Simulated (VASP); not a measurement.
# InAs (F-43m) in VASP: single point with HSE06

Aim: the single point of InAs with HSE06.

All numbers are computed with VASP 6.6.1; they aren't measurements. Logs are shortened: lines on timing, memory, paths and dates and some standing lists are left out, and cuts for length are marked.

## Step 1: The cell of the first run

Symmetry: F-43m, No. 216, cubic system. Conventional cell: a = 6.109 Å, b = 6.109 Å, c = 6.109 Å, α = 90.00°, β = 90.00°, γ = 90.00°. Within 3.5 Å of In (site symmetry -43m) lie 4 As at 2.65 Å. Within 3.5 Å of As (site symmetry -43m) lie 4 In at 2.65 Å.

## Step 2: Single point, HSE06

POSCAR reads:

```
InAs
1.0
    0.0000000000      3.0545904669      3.0545904669
    3.0545904669      0.0000000000      3.0545904669
    3.0545904669      3.0545904669      0.0000000000
In As
1 1
Direct
    0.0000000000      0.0000000000      0.0000000000
    0.2500000000      0.2500000000      0.2500000000
```

INCAR.step1 reads:

```
  ALGO = Normal
  EDIFF = 1E-5
  ENCUT = 520
  GGA = PE
  ISIF = 2
  ISMEAR = -1
  LASPH = T
  LCHARG = F
  LREAL = F
  LWAVE = T
  NBANDS = 16
  NELM = 100
  PREC = Accurate
  SIGMA = 0.02
```

INCAR.step2 reads:

```
  ALGO = Normal
  EDIFF = 1E-6
  ENCUT = 520
  GGA = PE
  HFSCREEN = 0.2079
  ISIF = 2
  ISMEAR = -1
  ISTART = 1
  LASPH = T
  LCHARG = F
  LHFCALC = T
  LREAL = F
  LWAVE = F
  NBANDS = 16
  NELM = 100
  PREC = Accurate
  PRECFOCK = Normal
  SIGMA = 0.02
```

KPOINTS reads:

```
k-points
0
Gamma
  6 6 6
```

Potentials or basis: VASP PAW PBE potentials, release 64 (In_d, As).

Started as:

```bash
$ cat potpaw_PBE.64/In_d/POTCAR potpaw_PBE.64/As/POTCAR > POTCAR
$ cp INCAR.step1 INCAR
$ mpirun -np 1 vasp_std > vasp.out
$ cp INCAR.step2 INCAR
$ mpirun -np 1 vasp_std > vasp.out
```

OUTCAR:

```text
EDIFF = 1E-6
   ENCUT = 520
   GGA = PE
   HFSCREEN = 0.2079
   ISIF = 2
   ISMEAR = -1
   ISTART = 1
   LASPH = T
   LHFCALC = T
   LREAL = F
   NELM = 100
   PREC = Accurate
   PRECFOCK = Normal

 ion  position               nearest neighbor table
   1  0.000  0.000  0.000-   2 2.65   2 2.65   2 2.65   2 2.65
   2  0.250  0.250  0.250-   1 2.65   1 2.65   1 2.65   1 2.65

  LATTYP: Found a face centered cubic cell.
 ALAT       =     6.1091809338

  Lattice vectors:

 A1 = (   0.0000000000,   3.0545904669,   3.0545904669)
 A2 = (   3.0545904669,   0.0000000000,   3.0545904669)
 A3 = (   3.0545904669,   3.0545904669,   0.0000000000)

Analysis of symmetry for initial positions (statically):
=====================================================================
 Subroutine PRICEL returns:
 Original cell was already a primitive cell.

 Routine SETGRP: Setting up the symmetry group for a
 face centered cubic supercell.

 Subroutine GETGRP returns: Found 24 space group operations
 (whereof 24 operations were pure point group operations)
 out of a pool of 48 trial point group operations.

The static configuration has the point symmetry T_d .

Analysis of symmetry for dynamics (positions and initial velocities):
=====================================================================
 Subroutine PRICEL returns:
 Original cell was already a primitive cell.

 Routine SETGRP: Setting up the symmetry group for a
 face centered cubic supercell.

 Subroutine GETGRP returns: Found 24 space group operations
 (whereof 24 operations were pure point group operations)
 out of a pool of 48 trial point group operations.

The dynamic configuration has the point symmetry T_d .

 Subroutine INISYM returns: Found 24 space group operations
 (whereof 24 operations are pure point group operations),
 and found     1 'primitive' translations

----------------------------------------------------------------------------------------

                                     Primitive cell

  volume of cell :      57.0019

  direct lattice vectors                    reciprocal lattice vectors
     0.000000000  3.054590467  3.054590467    -0.163688064  0.163688064  0.163688064
     3.054590467  0.000000000  3.054590467     0.163688064 -0.163688064  0.163688064
     3.054590467  3.054590467  0.000000000     0.163688064  0.163688064 -0.163688064

  length of vectors
     4.319843266  4.319843266  4.319843266     0.283516044  0.283516044  0.283516044

  position of ions in fractional coordinates (direct lattice)
     0.000000000  0.000000000  0.000000000
     0.250000000  0.250000000  0.250000000

  ion indices of the primitive-cell ions
   primitive index   ion index
                 1           1
                 2           2

----------------------------------------------------------------------------------------

 KPOINTS: k-points

Automatic generation of k-mesh.
 Grid dimensions read from file:
 generate k-points for:    6    6    6

 Generating k-lattice:

  Cartesian coordinates                     Fractional coordinates (reciprocal lattice)
    -0.027281344  0.027281344  0.027281344     0.166666667  0.000000000  0.000000000
     0.027281344 -0.027281344  0.027281344     0.000000000  0.166666667  0.000000000
     0.027281344  0.027281344 -0.027281344     0.000000000  0.000000000  0.166666667

  Length of vectors
     0.047252674  0.047252674  0.047252674

  Shift w.r.t. Gamma in fractional coordinates (k-lattice)
     0.000000000  0.000000000  0.000000000

 Subroutine IBZKPT returns following result:
 ===========================================

 Found     16 irreducible k-points:

 Following reciprocal coordinates:
            Coordinates               Weight
  0.000000  0.000000  0.000000      1.000000
  0.166667  0.000000  0.000000      8.000000
  0.333333  0.000000  0.000000      8.000000
  0.500000  0.000000  0.000000      4.000000
  0.166667  0.166667  0.000000      6.000000
  0.333333  0.166667  0.000000     24.000000
[... 8 lines left out ...]
 -0.333333  0.333333  0.166667     24.000000
 -0.333333  0.500000  0.166667     12.000000
   k-points           NKPTS =     16   k-points in BZ     NKDIM =    216   number of bands    NBANDS=     16
   number of dos      NEDOS =    301   number of ions     NIONS =      2
   total plane-waves  NPLWV =  32768
   dimension x,y,z NGX =    32 NGY =   32 NGZ =   32
   dimension x,y,z NGXF=    64 NGYF=   64 NGZF=   64
   ions per type =               1   1
   NGX,Y,Z   is equivalent  to a cutoff of  12.31, 12.31, 12.31 a.u.
   NGXF,Y,Z  is equivalent  to a cutoff of  24.63, 24.63, 24.63 a.u.
 SYSTEM =  unknown system
   PREC   = accura    normal or accurate (medium, high low for compatibility)
   ISTART =      1    job   : 0-new  1-cont  2-samecut
   ICHARG =      0    charge: 1-file 2-atom 10-const
   ISPIN  =      1    spin polarized calculation?
   LNONCOLLINEAR =      F non collinear calculations
   LSORBIT =      F    spin-orbit coupling
   LASPH  =      T    aspherical Exc in radial PAW
   ENCUT  =  520.0 eV  38.22 Ry    6.18 a.u.   8.03  8.03  8.03*2*pi/ulx,y,z
   NELM   =    100;   NELMIN=  2; NELMDL=  0     # of ELM steps
   EDIFF  = 0.1E-05   stopping-criterion for ELM
   LREAL  =      F    real-space projection
   EDIFFG = 0.1E-04   stopping-criterion for IOM
   NSW    =      0    number of steps for IOM
   IBRION =     -1    ionic relax: 0-MD 1-quasi-New 2-CG
   NFREE  =      0    steps in history (QN), initial steepest desc. (CG)
   ISIF   =      2    stress and relaxation
   ISYM   =      3    0-nonsym 1-usesym 2-fastsym
   POTIM  = 0.5000    time-step for ionic-motion
   TEBEG  =    0.0;   TEEND  =   0.0 temperature during run
   PSTRESS=    0.0 pullay stress
   NELECT =      18.0000    total number of electrons
   NUPDOWN=      -1.0000    fix difference up-down
   EMIN   =  10.00;   EMAX   =-10.00  energy-range for DOS
   EFERMI =   0.00;   METHOD = LEGACY
   ISMEAR =    -1;   SIGMA  =   0.02  broadening in eV -4-tet -1-fermi 0-gaus
   EFERMI_NEDOS =   21; number of points for ismear=-14 and -15
   IALGO  =     38    algorithm
   IMIX   =      1    mixing-type and parameters
     AMIX     =   0.40;   BMIX     =  1.00
     AMIX_MAG =   1.60;   BMIX_MAG =  1.00
  volume/ion in A,a.u.               =      28.50       192.33
  Fermi-wavevector in a.u.,A,eV,Ry     =   1.114815  2.106694 16.909480  1.242812
  Thomas-Fermi vector in A             =   2.251413
   LORBIT       =      0    0 simple, 1 ext, 2 COOP (PROOUT), +10 PAW based schemes
   GGA     = PE    functional components
   LHFCALC =     T    Hartree Fock is set to
   PRECFOCK=normal    Normal, Fast or Accurate (Low or Medium for compatibility)
   ENCUT4O =  -1.0   cutoff for four orbital integrals eV
   NKREDX  =     1    reduce k-point grid by
   NKREDY  =     1    reduce k-point grid by
   NKREDZ  =     1    reduce k-point grid by
   AEXX    =    0.2500 exact exchange contribution
   HFSCREEN=    0.2079 screening length (either q_TF or 0.3 A-1)
   HFSCREENC=   0.2079 screening length for correlation (either q_TF or 0.3 A-1)
   ENCUTFOCK=  -1.0 apply spherical cutoff to Coloumb kernel
   IVDW    =     0    specifies the selected vdW correction
   LEPSILON=     F    determine dielectric tensor
   LRPA    =     F    only Hartree local field effects (RPA)
 non-spin polarized calculation
  energy-cutoff  :      520.00
  volume of cell :       57.00
 maximum number of plane-waves:      1572
  NGX = 28; NGY = 28; NGZ = 28

 number of electron      17.9999996 magnetization

 Free energy of the ion-electron system (eV)
  ---------------------------------------------------
  ext. energy  EPLUGINS =         0.00000000
  ---------------------------------------------------
  free energy    TOTEN  =        -9.21635603 eV

  energy without entropy =       -9.21635515  energy(sigma->0) =       -9.21635559

 E-fermi :   3.9869     XC(G=0):  -7.4764

 val. band max:        3.7981489662   @ k =   0.0000   0.0000   0.0000
 cond. band min:       4.1536391280   @ k =   0.0000   0.0000   0.0000
 fundamental gap:      0.3554901618
 Fermi energy:         3.9868812797

 k-point     1 :       0.0000    0.0000    0.0000
  band No.  band energies     occupation
      1     -12.2826      2.00000
      2     -12.2826      2.00000
      3     -12.2826      2.00000
      4     -12.1617      2.00000
      5     -12.1617      2.00000
      6      -9.0296      2.00000
[... 8 lines left out ...]
     15      14.3128      0.00000
     16      14.3128      0.00000

 k-point     2 :       0.1667    0.0000    0.0000
  band No.  band energies     occupation
      1     -12.3089      2.00000
      2     -12.2738      2.00000
      3     -12.2738      2.00000
      4     -12.1617      2.00000
      5     -12.1617      2.00000
      6      -8.7389      2.00000
[... 8 lines left out ...]
     15      13.2046      0.00000
     16      13.2249      0.00000

 k-point     3 :       0.3333    0.0000    0.0000
  band No.  band energies     occupation
      1     -12.3582      2.00000
      2     -12.2590      2.00000
      3     -12.2590      2.00000
      4     -12.1587      2.00000
      5     -12.1587      2.00000
      6      -8.0140      2.00000
[... 8 lines left out ...]
     15      13.7188      0.00000
     16      13.7188      0.00000

 k-point     4 :       0.5000    0.0000    0.0000
  band No.  band energies     occupation
      1     -12.3816      2.00000
      2     -12.2535      2.00000
      3     -12.2535      2.00000
      4     -12.1553      2.00000
      5     -12.1553      2.00000
      6      -7.5171      2.00000
[... 8 lines left out ...]
     15      15.4910      0.00000
     16      15.4910      0.00000
[... 172 lines left out ...]
 k-point    14 :       0.5000    0.3333    0.1667
  band No.  band energies     occupation
      1     -12.3953      2.00000
      2     -12.2420      2.00000
      3     -12.2314      2.00000
      4     -12.1748      2.00000
      5     -12.1520      2.00000
      6      -7.4612      2.00000
[... 8 lines left out ...]
     15      15.3101      0.00000
     16      16.7107      0.00000

 k-point    15 :      -0.3333    0.3333    0.1667
  band No.  band energies     occupation
      1     -12.4058      2.00000
      2     -12.2413      2.00000
      3     -12.2238      2.00000
      4     -12.1714      2.00000
      5     -12.1553      2.00000
      6      -7.0805      2.00000
[... 8 lines left out ...]
     15      15.5387      0.00000
     16      16.5211      0.00000

 k-point    16 :      -0.3333    0.5000    0.1667
  band No.  band energies     occupation
      1     -12.4208      2.00000
      2     -12.2295      2.00000
      3     -12.2137      2.00000
      4     -12.1813      2.00000
      5     -12.1501      2.00000
      6      -6.9139      2.00000
[... 8 lines left out ...]
     15      16.3754      0.00000
     16      16.5432      0.00000

------------------------ aborting loop because EDIFF is reached ----------------------------------------

  FORCE on cell =-STRESS in cart. coord.  units (eV):
  Direction    XX          YY          ZZ          XY          YZ          ZX
  --------------------------------------------------------------------------------------
  -------------------------------------------------------------------------------------
  Total       -0.0859837     -0.0859837     -0.0859837      0.0000000      0.0000000      0.0000000
  in kB       -2.4167837     -2.4167837     -2.4167837      0.0000000      0.0000000      0.0000000
  external PRESSURE =      -2.4167837 kB  Pullay stress =       0.0000000 kB

 VOLUME and BASIS-vectors are now :
 -----------------------------------------------------------------------------
  energy-cutoff  :      520.00
  volume of cell :       57.00
      direct lattice vectors                 reciprocal lattice vectors
     0.000000000  3.054590467  3.054590467    -0.163688064  0.163688064  0.163688064
     3.054590467  0.000000000  3.054590467     0.163688064 -0.163688064  0.163688064
     3.054590467  3.054590467  0.000000000     0.163688064  0.163688064 -0.163688064

 POSITION                                       TOTAL-FORCE (eV/Angst)
 -----------------------------------------------------------------------------------
      0.00000      0.00000      0.00000        -0.000000     -0.000000     -0.000000
      1.52730      1.52730      1.52730         0.000000      0.000000      0.000000
 -----------------------------------------------------------------------------------
    total drift:                                0.000024      0.000022      0.000011

  FREE ENERGIE OF THE ION-ELECTRON SYSTEM (eV)
  ---------------------------------------------------
  free  energy   TOTEN  =        -9.2163560274 eV

  energy  without entropy=       -9.2163551514  energy(sigma->0) =       -9.21635559
```

Run time: 80 min. Hardware: 1 thread of Oxide Virtual Turin-like, shared host; peak memory 0.28 GiB.

Results:

```
Free energy            : -9.2164 eV
Pressure               : -0.2 GPa
Band gap on the k mesh : 0.36 eV
```

Caveat: the PAW data sets were made with another functional, which shifts forces and pressure a little; spin-orbit coupling is left out, which moves the levels of the heavy elements.
